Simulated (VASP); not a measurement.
C, 4 atoms in the cell. It takes space group C2/m (No. 12, monoclinic). Conventional cell: a = 4.374 Å, b = 2.525 Å, c = 4.374 Å, α = 90.00°, β = 109.47°, γ = 90.00°. Within 2.1 Å of C (site symmetry m) lie 4 C at 1.55 Å. Within 2.1 Å of C (site symmetry m) lie 4 C at 1.55 Å. 

- Program: VASP 6.6.1
- Task: single point
- Functional: PBE
- Potentials or basis: VASP PAW PBE potentials, release 64 (C)
- Cutoff: 600 eV
- k mesh: 12 × 12 × 10
- Occupations: methfessel-paxton, width 0.05 eV
- Spin: no spin polarisation
- Dipole correction: no
- Further INCAR settings: ALGO = Normal; EDIFF = 1e-06; NBANDS = 16; ISYM = 0

Potentials or basis: VASP PAW PBE potentials, release 64 (C).

Run with:

```console
$ cat potpaw_PBE.64/C/POTCAR > POTCAR
$ mpirun -np 1 vasp_std > vasp.out
```

Hardware: 1 thread of Oxide Virtual Turin-like Processor, with other jobs on the host.

How long does it take, and how much memory?

It took 5 min on 1 thread of Oxide Virtual Turin-like Processor, with other jobs on the host, peak memory 0.29 GiB. Counts: scf iterations 11, k points 724.
